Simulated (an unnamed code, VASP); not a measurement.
## Two plane-wave programs on Sr

```
Sr
1.0
     0.00000    2.90289    2.90289
     2.90289    0.00000    2.90289
     2.90289    2.90289    0.00000
Sr
1
Direct
  0.00000 0.00000 0.00000
```

Alike in both runs: task single point; functional LDA; k mesh 9 × 9 × 9; no spin polarisation.

```csv
,VASP,unnamed code
version,VASP 6.6.1,unnamed code
potentials or method,"VASP PAW LDA potentials, release 64 (Sr_sv), cutoff 500 eV","plane waves (420 eV) with PAW, scalar-relativistic"
occupations,"methfessel-paxton of order 1, width 0.3 eV","cold, width 0.3 eV"
valence electrons in the cell,10,10
```

```csv
,VASP,unnamed code,unnamed code less VASP
pressure (GPa),-0.1,-0.1,0.00
```

LDA's correlation is that of Perdew and Zunger in VASP and of Perdew and Wang (1992) in the unnamed code.

How long it took:

- unnamed code: 0.87 s of wall time on 2 threads of an Arm Neoverse V1, started by `dft run input.yaml --threads 2 --pin off --max-ram 5120MiB --backend cpu --events-out ev --progress --plain --runs-dir out`.

Each run was timed once on a host shared with other jobs, which can slow it. A time includes anything else that the run computed. The unnamed code was a development build. These times show the scale of the cost.
